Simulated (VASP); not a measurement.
# Sn (Fd-3m) in VASP: notebook, part 2 of 2

VASP 6.6.1. Earlier steps stand in the parts before.

## Step 3: Relaxation of cell and atoms, r2SCAN

This run uses another cell than the first one, of 33.80 Å³/atom.

POSCAR reads:

```
Sn
1.0
    0.0000000000      3.2333428000      3.2333428000
    3.2333428000      0.0000000000      3.2333428000
    3.2333428000      3.2333428000      0.0000000000
Sn
2
Direct
    0.0000000000      0.0000000000      0.0000000000
    0.2500000000      0.2500000000      0.2500000000
```

INCAR.step1 reads:

```
SYSTEM = Sn
PREC     = Accurate       ! precision mode
ENCUT    = 550            ! plane-wave cutoff, eV
ISMEAR   = 1              ! smearing method
SIGMA    = 0.05           ! smearing width, eV
LREAL    = .FALSE.        ! projectors in reciprocal space
LASPH    = .TRUE.         ! aspherical terms in the spheres
NELM     = 120            ! most SCF steps
GGA      = PE             ! functional
ALGO     = Normal         ! electronic algorithm
EDIFF    = 1E-5           ! SCF threshold, eV
LWAVE    = .TRUE.         ! write WAVECAR
LCHARG   = .FALSE.        ! write CHGCAR
GGA_COMPAT= .FALSE.      
IBRION   = 2              ! ionic algorithm
ISIF     = 3              ! what is computed and relaxed
EDIFFG   = -0.005         ! ionic threshold
NELMIN   = 4            
NSW      = 100            ! ionic steps
```

INCAR.step2 reads:

```
SYSTEM = Sn
PREC     = Accurate       ! precision mode
ENCUT    = 550            ! plane-wave cutoff, eV
EDIFF    = 1E-7           ! SCF threshold, eV
ISMEAR   = 1              ! smearing method
SIGMA    = 0.05           ! smearing width, eV
LREAL    = .FALSE.        ! projectors in reciprocal space
LASPH    = .TRUE.         ! aspherical terms in the spheres
NELM     = 120            ! most SCF steps
ALGO     = Normal         ! electronic algorithm
ISIF     = 3              ! what is computed and relaxed
LWAVE    = .FALSE.        ! write WAVECAR
LCHARG   = .FALSE.        ! write CHGCAR
METAGGA  = R2SCAN         ! meta-GGA
LMIXTAU  = .TRUE.       
IBRION   = 2              ! ionic algorithm
NSW      = 60             ! ionic steps
EDIFFG   = -0.03          ! ionic threshold
ISTART   = 1            
GGA_COMPAT= .FALSE.      
NELMIN   = 4
```

KPOINTS reads:

```
regular mesh
0
G
  6 6 6
  0 0 0
```

Potentials or basis: VASP PAW PBE potentials, release 64 (Sn_d).

The run is started by

```console
$ cat potpaw_PBE.64/Sn_d/POTCAR > POTCAR
$ cp INCAR.step1 INCAR
$ mpirun -np 1 vasp_std > vasp.out
$ cp INCAR.step2 INCAR
$ mpirun -np 1 vasp_std > vasp.out
```

OUTCAR:

```text
SYSTEM = Sn
   PREC = Accurate
   ENCUT = 550
   EDIFF = 1E-7
   ISMEAR = 1
   LREAL = .FALSE.
   LASPH = .TRUE.
   NELM = 120
   ISIF = 3
   METAGGA = R2SCAN
   IBRION = 2
   NSW = 60
   EDIFFG = -0.03
   ISTART = 1
   NELMIN = 4

 ion  position               nearest neighbor table
   1  0.000  0.000  0.000-   2 2.80   2 2.80   2 2.80   2 2.80
   2  0.250  0.250  0.250-   1 2.80   1 2.80   1 2.80   1 2.80

  LATTYP: Found a face centered cubic cell.
 ALAT       =     6.4666856000

  Lattice vectors:

 A1 = (   0.0000000000,   3.2333428000,   3.2333428000)
 A2 = (   3.2333428000,   0.0000000000,   3.2333428000)
 A3 = (   3.2333428000,   3.2333428000,   0.0000000000)

Analysis of symmetry for initial positions (statically):
=====================================================================
 Subroutine PRICEL returns:
 Original cell was already a primitive cell.

 Routine SETGRP: Setting up the symmetry group for a
 face centered cubic supercell.

 Subroutine GETGRP returns: Found 48 space group operations
 (whereof 24 operations were pure point group operations)
 out of a pool of 48 trial point group operations.

The static configuration has the point symmetry T_d .
 The point group associated with its full space group is O_h .

Analysis of symmetry for dynamics (positions and initial velocities):
=====================================================================
 Subroutine PRICEL returns:
 Original cell was already a primitive cell.

 Routine SETGRP: Setting up the symmetry group for a
 face centered cubic supercell.

 Subroutine GETGRP returns: Found 48 space group operations
 (whereof 24 operations were pure point group operations)
 out of a pool of 48 trial point group operations.

The dynamic configuration has the point symmetry T_d .
 The point group associated with its full space group is O_h .

 Subroutine INISYM returns: Found 48 space group operations
 (whereof 24 operations are pure point group operations),
 and found     1 'primitive' translations

----------------------------------------------------------------------------------------

                                     Primitive cell

  volume of cell :      67.6060

  direct lattice vectors                    reciprocal lattice vectors
     0.000000000  3.233342800  3.233342800    -0.154638723  0.154638723  0.154638723
     3.233342800  0.000000000  3.233342800     0.154638723 -0.154638723  0.154638723
     3.233342800  3.233342800  0.000000000     0.154638723  0.154638723 -0.154638723

  length of vectors
     4.572637240  4.572637240  4.572637240     0.267842124  0.267842124  0.267842124

  position of ions in fractional coordinates (direct lattice)
     0.000000000  0.000000000  0.000000000
     0.250000000  0.250000000  0.250000000

  ion indices of the primitive-cell ions
   primitive index   ion index
                 1           1
                 2           2

----------------------------------------------------------------------------------------

 KPOINTS: regular mesh

Automatic generation of k-mesh.
 Grid dimensions read from file:
 generate k-points for:    6    6    6

 Generating k-lattice:

  Cartesian coordinates                     Fractional coordinates (reciprocal lattice)
    -0.025773120  0.025773120  0.025773120     0.166666667  0.000000000  0.000000000
     0.025773120 -0.025773120  0.025773120     0.000000000  0.166666667  0.000000000
     0.025773120  0.025773120 -0.025773120     0.000000000  0.000000000  0.166666667

  Length of vectors
     0.044640354  0.044640354  0.044640354

  Shift w.r.t. Gamma in fractional coordinates (k-lattice)
     0.000000000  0.000000000  0.000000000

 Subroutine IBZKPT returns following result:
 ===========================================

 Found     16 irreducible k-points:

 Following reciprocal coordinates:
            Coordinates               Weight
  0.000000  0.000000  0.000000      1.000000
  0.166667  0.000000  0.000000      8.000000
  0.333333  0.000000  0.000000      8.000000
  0.500000  0.000000  0.000000      4.000000
  0.166667  0.166667  0.000000      6.000000
  0.333333  0.166667  0.000000     24.000000
[... 8 lines left out ...]
 -0.333333  0.333333  0.166667     24.000000
 -0.333333  0.500000  0.166667     12.000000
   k-points           NKPTS =     16   k-points in BZ     NKDIM =     16   number of bands    NBANDS=     18
   number of dos      NEDOS =    301   number of ions     NIONS =      2
   total plane-waves  NPLWV =  46656
   dimension x,y,z NGX =    36 NGY =   36 NGZ =   36
   dimension x,y,z NGXF=    72 NGYF=   72 NGZF=   72
   ions per type =               2
   NGX,Y,Z   is equivalent  to a cutoff of  13.09, 13.09, 13.09 a.u.
   NGXF,Y,Z  is equivalent  to a cutoff of  26.18, 26.18, 26.18 a.u.
 SYSTEM =  Sn
   PREC   = accura    normal or accurate (medium, high low for compatibility)
   ISTART =      1    job   : 0-new  1-cont  2-samecut
   ICHARG =      0    charge: 1-file 2-atom 10-const
   ISPIN  =      1    spin polarized calculation?
   LNONCOLLINEAR =      F non collinear calculations
   LSORBIT =      F    spin-orbit coupling
   LASPH  =      T    aspherical Exc in radial PAW
   ENCUT  =  550.0 eV  40.42 Ry    6.36 a.u.   8.74  8.74  8.74*2*pi/ulx,y,z
   NELM   =    120;   NELMIN=  4; NELMDL=  0     # of ELM steps
   EDIFF  = 0.1E-06   stopping-criterion for ELM
   LREAL  =      F    real-space projection
   EDIFFG = -.3E-01   stopping-criterion for IOM
   NSW    =     60    number of steps for IOM
   IBRION =      2    ionic relax: 0-MD 1-quasi-New 2-CG
   NFREE  =      1    steps in history (QN), initial steepest desc. (CG)
   ISIF   =      3    stress and relaxation
   ISYM   =      2    0-nonsym 1-usesym 2-fastsym
   POTIM  = 0.5000    time-step for ionic-motion
   TEBEG  =    0.0;   TEEND  =   0.0 temperature during run
   PSTRESS=    0.0 pullay stress
   NELECT =      28.0000    total number of electrons
   NUPDOWN=      -1.0000    fix difference up-down
   EMIN   =  10.00;   EMAX   =-10.00  energy-range for DOS
   EFERMI =   0.00;   METHOD = LEGACY
   ISMEAR =     1;   SIGMA  =   0.05  broadening in eV -4-tet -1-fermi 0-gaus
   EFERMI_NEDOS =   21; number of points for ismear=-14 and -15
   IALGO  =     38    algorithm
   IMIX   =      4    mixing-type and parameters
     AMIX     =   0.40;   BMIX     =  1.00
     AMIX_MAG =   1.60;   BMIX_MAG =  1.00
  volume/ion in A,a.u.               =      33.80       228.11
  Fermi-wavevector in a.u.,A,eV,Ry     =   1.220298  2.306028 20.260793  1.489126
  Thomas-Fermi vector in A             =   2.355520
   LORBIT       =      0    0 simple, 1 ext, 2 COOP (PROOUT), +10 PAW based schemes
   METAGGA = R2SCAN    functional components
   LHFCALC =     F    Hartree Fock is set to
   AEXX    =    0.0000 exact exchange contribution
   IVDW    =     0    specifies the selected vdW correction
   LEPSILON=     F    determine dielectric tensor
   LRPA    =     F    only Hartree local field effects (RPA)
 conjugate gradient relaxation of ions
 non-spin polarized calculation
 Methfessel and Paxton  Order N= 1 SIGMA  =   0.05
  energy-cutoff  :      550.00
  volume of cell :       67.61
 maximum number of plane-waves:      2006
   NGX = 17   NGY = 17   NGZ = 17

--------------------------------------- Ionic step        1  -------------------------------------------

 number of electron      28.0000008 magnetization

 Free energy of the ion-electron system (eV)
  ---------------------------------------------------
  ext. energy  EPLUGINS =         0.00000000
  ---------------------------------------------------
  free energy    TOTEN  =       -49.44095063 eV

  energy without entropy =      -49.44077842  energy(sigma->0) =      -49.44089323

------------------------ aborting loop because EDIFF is reached ----------------------------------------

  FORCE on cell =-STRESS in cart. coord.  units (eV):
  Direction    XX          YY          ZZ          XY          YZ          ZX
  --------------------------------------------------------------------------------------
  -------------------------------------------------------------------------------------
  Total        0.9453139      0.9453139      0.9453139      0.0000000      0.0000000      0.0000000
  in kB       22.4027517     22.4027517     22.4027517      0.0000000      0.0000000      0.0000000
  external PRESSURE =      22.4027517 kB  Pullay stress =       0.0000000 kB
[... 23 lines left out ...]
--------------------------------------- Ionic step        2  -------------------------------------------

 number of electron      27.9999994 magnetization

 E-fermi :   4.9923     XC(G=0):  -9.3203

 val. band max:        4.5685101971   @ k =   0.1667   0.0000   0.0000
 cond. band min:       4.9981362222   @ k =   0.0000   0.0000   0.0000
 fundamental gap:      0.4296260250
 Fermi energy:         4.9923168356

 k-point     1 :       0.0000    0.0000    0.0000
  band No.  band energies     occupation
      1     -17.3011      2.00000
      2     -17.3011      2.00000
      3     -17.3011      2.00000
      4     -17.2424      2.00000
      5     -17.2424      2.00000
      6     -16.9639      2.00000
[... 360 lines left out ...]
--------------------------------------- Ionic step        3  -------------------------------------------

 number of electron      27.9999984 magnetization

 Free energy of the ion-electron system (eV)
  ---------------------------------------------------
  ext. energy  EPLUGINS =         0.00000000
  ---------------------------------------------------
  free energy    TOTEN  =       -49.46212815 eV

  energy without entropy =      -49.46204481  energy(sigma->0) =      -49.46210037

 E-fermi :   5.2315     XC(G=0):  -9.4205

 val. band max:        5.2199110594   @ k =   0.0000   0.0000   0.0000
 cond. band min:       5.2784101268   @ k =   0.5000   0.0000   0.0000
 fundamental gap:      0.0584990674
 Fermi energy:         5.2314757117

 k-point     1 :       0.0000    0.0000    0.0000
  band No.  band energies     occupation
      1     -17.1172      2.00000
      2     -17.1172      2.00000
      3     -17.1172      2.00000
      4     -17.0556      2.00000
      5     -17.0556      2.00000
      6     -16.7605      2.00000
[... 354 lines left out ...]
  FREE ENERGIE OF THE ION-ELECTRON SYSTEM (eV)
  ---------------------------------------------------
  free  energy   TOTEN  =       -49.4621281475 eV

  energy  without entropy=      -49.4620448127  energy(sigma->0) =      -49.46210037

 reached required accuracy - stopping structural energy minimisation
```

It took 6.2 min on 1 thread of Intel Xeon 8481C, shared host; peak memory 0.23 GiB.

Results:

| Item | Value |
| --- | --- |
| Free energy | -49.4621 eV |
| Relaxed volume | 35.39 Å³/atom |
| Relaxed cell | a = 4.643 Å, b = 4.643 Å, c = 4.643 Å, α = 60.00°, β = 60.00°, γ = 60.00° |
| Space group after relaxing (to 0.1 Å) | Fd-3m (No. 227) |
| Energy gained by relaxing | 10.6 meV/atom |
| Ionic steps | 3 |
| Pressure after relaxing | 0.0 GPa |
| Band gap on the k mesh | zero (filled and empty bands touch) |

Step by step:
```tsv
step	energy change (eV)	largest force (eV/Å)	pressure (GPa)	volume (Å³)
1	0.0000	0.0000	2.24	67.61
2	-0.0169	0.0000	-0.86	72.34
3	-0.0212	0.0000	0.00	70.79
```

Final structure:
```xyz
2
Lattice="0.0000 3.2833 3.2833 3.2833 0.0000 3.2833 3.2833 3.2833 0.0000" Properties=species:S:1:pos:R:3 pbc="T T T"
Sn    0.0000    0.0000    0.0000
Sn    1.6416    1.6416    1.6416
```

Levels at points of the mesh, in eV from the Fermi level:
| k point | band 12 | band 13 | band 14 | band 15 | band 16 | band 17 |
| --- | --- | --- | --- | --- | --- | --- |
| (0.00, 0.00, 0.00) | -0.63 | -0.01 | -0.01 | -0.01 | 2.20 | 2.20 |
| (0.50, 0.00, 0.00) | -6.47 | -1.23 | -1.23 | 0.05 | 3.33 | 3.33 |
| (0.50, 0.50, 0.00) | -7.75 | -2.58 | -2.58 | 0.94 | 0.94 | 7.91 |

Caveat: the PAW data sets were made with another functional, which shifts forces and pressure a little; spin-orbit coupling is left out, which moves the levels of the heavy elements. Zero-point motion and thermal expansion aren't in these numbers.

The gap in the log of VASP goes by the Fermi energy; the results here count the filled bands.